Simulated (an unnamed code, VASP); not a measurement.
# Sn3As2 in VASP and in the unnamed code

```
Sn As
1.0
     3.83846    2.21614    5.60387
    -3.83846    2.21614    5.60387
     0.00000   -4.43227    5.60387
Sn As
6 4
Cartesian
  -1.7776 -2.2161 7.0048
  2.8080 -0.4314 7.0048
  -1.0304 2.6475 7.0048
  1.7776 2.2161 9.8068
  -2.8080 0.4314 9.8068
  1.0304 -2.6475 9.8068
  0.0000 0.0000 14.7176
  0.0000 0.0000 10.4998
  0.0000 0.0000 2.0940
  0.0000 0.0000 6.3118
```

Alike in both runs: functional PBE; k mesh 6 × 6 × 6; occupations gaussian, width 0.1 eV; no spin polarisation.

The unnamed code relaxed the structure, and its values are those at the end. VASP's run is a single point on that final structure, the one shown.

```csv
,VASP,unnamed code
version,VASP 6.6.1,unnamed code
potentials or method,"VASP PAW PBE potentials, release 64 (Sn_d, As)","scalar-relativistic, plane waves, PAW"
plane-wave cutoff (eV),520,420
valence electrons in the cell,104,144
```

|  | VASP | unnamed code | unnamed code less VASP |
| --- | --- | --- | --- |
| gap on the k mesh at the Fermi level (eV) | none | none | - |
| pressure (GPa) | 0.0 | 0.0 | 0.00 |

A gap of «none» marks a metal or a gap that the smearing closes. VASP's potentials hold 104 valence electrons a cell and the unnamed code's 144, so a difference there can come from the potentials and not from the codes.

Cost of the runs:

- unnamed code: 5.1 min of wall time on 1 thread of an Intel Xeon Platinum 8259CL (Skylake/Cascade Lake), started by `dft run input.yaml --threads 1 --pin off --max-ram 2560MiB --backend cpu --events-out ev --progress --plain --runs-dir out`.

Each time is that of a single run on a shared host, so it is rough. The unnamed code's time covers its whole relaxation, of 5 steps. The unnamed code was a development build. These times show the scale of the cost.
